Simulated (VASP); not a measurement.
Input of a VASP 6.6.1 run:

File POSCAR:

```
Co
1.0
    2.4271453599      0.0000000000      0.0000000000
   -1.2135726799      2.1019695403      0.0000000000
    0.0000000000      0.0000000000      3.9126468420
Co
2
Direct
    0.3333333333      0.6666666667      0.2500000000
    0.6666666667      0.3333333333      0.7500000000
```

INCAR.step1

```
ALGO = Normal
EDIFF = 1E-4
ENCUT = 520
GGA = PE
ISMEAR = -1
LASPH = T
LCHARG = F
LREAL = F
LWAVE = T
NBANDS = 16
NELM = 100
PREC = Accurate
SIGMA = 0.1
```

Contents of INCAR.step2:

```
ALGO = Normal
EDIFF = 1E-7
ENCUT = 520
ISIF = 2
ISMEAR = -1
ISTART = 1
LASPH = T
LCHARG = F
LMIXTAU = T
LREAL = F
LWAVE = F
METAGGA = R2SCAN
NBANDS = 16
NELM = 100
PREC = Accurate
SIGMA = 0.1
```

File KPOINTS:

```
k-points
0
Gamma
  15 15 8
```

Potentials or basis: VASP PAW PBE potentials, release 64 (Co).

The run is started by

```sh
$ cat potpaw_PBE.64/Co/POTCAR > POTCAR
$ cp INCAR.step1 INCAR
$ mpirun -np 1 vasp_std > vasp.out
$ cp INCAR.step2 INCAR
$ mpirun -np 1 vasp_std > vasp.out
```

(1) Estimate the pressure.

(2) Predict the band gap on the k mesh.

Answers

(1) 0.2 GPa.

(2) zero (bands 9 and 10 overlap by 1.69 eV).

Caveat: the PAW data sets were made with another functional, which shifts forces and pressure a little; the run has no spin polarisation.

Time and hardware: the r2SCAN single point behind this (2 atoms in its input) needed 2.5 min on one MPI rank of Intel Xeon Platinum 8259CL (Skylake/Cascade Lake). The host was shared, so the time is rough.
